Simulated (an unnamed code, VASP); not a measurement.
## Two plane-wave programs on Al3GaAs4

POSCAR

```
Al3GaAs4
1.0
    4.0162184120      0.0000000000      0.0000000000
    0.0000000000      4.0140646671      5.6712097466
    0.0000000000     -4.0140646671      5.6712097466
Al Ga As
3 1 4
Direct
    0.0000000000      0.0002139898      0.0002139898
    0.5000000000      0.0006861530      0.4993492797
    0.5000000000      0.4993492797      0.0006861530
    0.0000000000      0.4999047583      0.4999047583
    0.5000000000      0.1248600883      0.1248600883
    0.0000000000      0.1243613167      0.6251682731
    0.0000000000      0.6251682731      0.1243613167
    0.5000000000      0.6254561411      0.6254561411
```

The input INCAR.step1:

```
SYSTEM = Al3GaAs4
PREC = Accurate ; ENCUT = 520
EDIFF = 1E-5 ; ISMEAR = 0
SIGMA = 0.01 ; LREAL = .FALSE.
LASPH = .TRUE. ; NELM = 80
ALGO = Normal ; ISIF = 2
LWAVE = .TRUE. ; NBANDS = 31
GGA = PE
```

File INCAR.step2:

```
SYSTEM = Al3GaAs4
PREC = Accurate ; ENCUT = 520
EDIFF = 1E-6 ; ISMEAR = 0
SIGMA = 0.01 ; LREAL = .FALSE.
LASPH = .TRUE. ; NELM = 80
ALGO = Normal ; ISIF = 2
LWAVE = .FALSE. ; LCHARG = .TRUE.
GGA = PE ; LHFCALC = .TRUE.
HFSCREEN = 0.2079 ; PRECFOCK = Fast
LELF = .TRUE. ; LVHAR = .TRUE.
NBANDS = 31 ; ISTART = 1
```

File KPOINTS:

```
Automatic mesh
0
G
  4 2 2
  0 0 0
```

Input for the unnamed code:

```yaml
crystal:
  lattice:
    - [4.016218412, 0.0, 0.0]
    - [0.0, 4.0140646671, 5.6712097466]
    - [0.0, -4.0140646671, 5.6712097466]
  atoms:
    - { symbol: Al, position: [0.0, 0.0002139898, 0.0002139898] }
    - { symbol: Al, position: [0.5, 0.000686153, 0.4993492797] }
    - { symbol: Al, position: [0.5, 0.4993492797, 0.000686153] }
    - { symbol: Ga, position: [0.0, 0.4999047583, 0.4999047583] }
    - { symbol: As, position: [0.5, 0.1248600883, 0.1248600883] }
    - { symbol: As, position: [0.0, 0.1243613167, 0.6251682731] }
    - { symbol: As, position: [0.0, 0.6251682731, 0.1243613167] }
    - { symbol: As, position: [0.5, 0.6254561411, 0.6254561411] }
kpoints:
  mp_grid: { grid: [4, 2, 2] }
  band_path:
    path:
      - [0.0, 0.0, 0.0]
      - [0.0, 0.5, 0.5]
      - [0.0, 0.6247558878, 0.3752441122]
      - [0.0, 0.3752441122, -0.3752441122]
      - [0.5, 0.0, 0.0]
      - [0.5, 0.3752441122, -0.3752441122]
      - [0.5, 0.6247558878, 0.3752441122]
      - [0.5, 0.5, 0.5]
      - [0.0, 0.5, 0.0]
    npoints: 1
hamiltonian:
  xc: hse06
scf:
  occupations: { method: fixed }
  n_extra_bands: 6
output:
  forces: true
  stress: true
  eigenvalues: true
  write_density: true
  write_potential: true
  elf: true
  volumetric_format: npy
```

Alike in both runs: task single point; functional HSE06; k mesh 4 × 2 × 2; no spin polarisation.

|  | VASP | unnamed code |
| --- | --- | --- |
| version | VASP 6.6.1 | unnamed code |
| potentials or method | VASP PAW PBE potentials, release 64 (Al, Ga_d, As) | plane waves, PAW |
| plane-wave cutoff (eV) | 520 | 420 |
| occupations | gaussian, width 0.01 eV | fixed |
| valence electrons in the cell | 42 | 82 |

```csv
,VASP,unnamed code,unnamed code less VASP
gap on the k mesh at the Fermi level (eV),1.96,1.96,-0.001
pressure (GPa),0.1,0.3,+0.21
"traceless stress, the component that is largest in VASP (GPa)",-0.47,-0.47,-0.001
rms of the force components (eV/Å),0.022,0.021,-0.0012
```

Atom by atom the forces differ by 0.002 eV/Å (rms over components). VASP's potentials hold 42 valence electrons a cell and the unnamed code's 82, so a difference there can come from the potentials and not from the codes. The unnamed code's warnings: stress exchange threshold loose, stress scf threshold loose.

The k mesh is coarse, so the values compare programs but aren't converged.

Time and hardware:

- unnamed code: 122 s of wall time on 4 threads of an Intel Xeon Platinum 8488C (Sapphire Rapids), started by `dft run input.yaml --threads 4 --pin off --max-ram 6451MiB --backend cpu --events-out ev --progress --plain --runs-dir out`.

Each run was timed once on a host shared with other jobs, which can slow it. A run may also have computed things that aren't shown. The unnamed code was a development build. These times show the scale of the cost.
